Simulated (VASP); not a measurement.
**Cr: single point with PBE**

Cr:

```xyz
1
Lattice="-1.4420 1.4275 1.4275 1.4420 -1.4564 1.4564 1.4420 1.4564 -1.4564" Properties=species:S:1:pos:R:3 pbc="T T T"
Cr    0.0000    0.0000    0.0000
```

This cell differs from its parent crystal: strain -0.0200 x Voigt [0, 0, 0, 1, 0, 0].

```yaml
Program: VASP 6.6.1
Task: single point
Functional: PBE
Potentials_or_basis: VASP PAW PBE potentials, release 64 (Cr_pv)
Cutoff: 520 eV
k_mesh: 24 × 24 × 24
Occupations: gaussian, width 0.15 eV
Spin: no spin polarisation
Dipole_correction: no
Further_INCAR_settings: ALGO = Fast; EDIFF = 1e-06; NBANDS = 12
```

```yaml
Pressure: -9.3 GPa
Band_gap_on_the_k_mesh: zero (bands 6 and 7 overlap by 3.00 eV)
```

Stress tensor (GPa, compression positive):
```
-9.27  0.00  0.00
 0.00 -9.30  1.77
 0.00  1.77 -9.30
```

Levels at points of the mesh, in eV from the Fermi level:
```
           k point  band 2  band 3  band 4  band 5  band 6  band 7  band 8  band 9  band 10  band 11
(0.00, 0.00, 0.00)  -42.79  -42.77   -7.73   -0.99   -0.89   -0.77    1.08    1.09     7.07    21.74
(0.50, 0.00, 0.00)  -43.07  -42.81   -4.26   -2.31    1.02    1.21    1.32    2.73     7.06     9.67
(0.00, 0.50, 0.00)  -43.05  -42.79   -4.26   -2.34    1.02    1.07    1.39    2.67     7.06     9.47
(0.00, 0.50, 0.50)  -43.03  -42.78   -4.26   -2.38    0.83    1.13    1.47    2.61     7.06     9.27
(0.50, 0.50, 0.50)  -43.35  -43.33   -4.10   -4.09    2.21    2.30    2.40    7.07    10.22    10.26
```

It took 2.2 min on 1 thread of AMD EPYC 9R45 (Zen 5) (shared host), peak memory 0.33 GiB.

Caveat: the cell differs from its parent crystal (strain -0.0200 x Voigt [0, 0, 0, 1, 0, 0]); the cell stands under tension; the run has no spin polarisation. Spin polarisation is off, so any magnetic state and its effect on volume and gap are missing.
